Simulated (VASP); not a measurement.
Input of a VASP 6.6.1 run:

The input INCAR:

```
ALGO = Normal
EDIFF = 1E-8
ENCUT = 400
GGA = PE
GGA_COMPAT = F
ISIF = 2
ISMEAR = -1
LASPH = T
LCHARG = F
LEFG = T
LREAL = F
LWAVE = F
NBANDS = 16
NELM = 120
PREC = Accurate
SIGMA = 0.03
```

KPOINTS

```
k-points
0
Gamma
  12 12 12
```

Contents of POSCAR:

```
TiAs
1.0
    3.1304521758      0.0000000000      0.0000000000
    0.0000000000      3.1304521758      0.0000000000
    0.0000000000      0.0000000000      3.1304521758
Ti As
1 1
Direct
    0.0000000000      0.0000000000      0.0000000000
    0.5000000000      0.5000000000      0.5000000000
```

Potentials or basis: VASP PAW PBE potentials, release 64 (Ti_sv, As).

Launch:

```sh
$ cat potpaw_PBE.64/Ti_sv/POTCAR potpaw_PBE.64/As/POTCAR > POTCAR
$ mpirun -np 1 vasp_std > vasp.out
```

What does it give for the band gap on the k mesh?

Zero (an odd number of electrons rules out a gap without spin polarisation).

Predict the pressure.

8.4 GPa.

Caveat: the cell stands under pressure; an odd number of electrons without spin polarisation forces a metal; a magnetic or distorted state may lie lower.

Run time: the VASP run behind this (2 atoms in its input) needed 25 s on one MPI rank of Intel Xeon (Emerald Rapids). The host was shared with other jobs, which can slow a run.
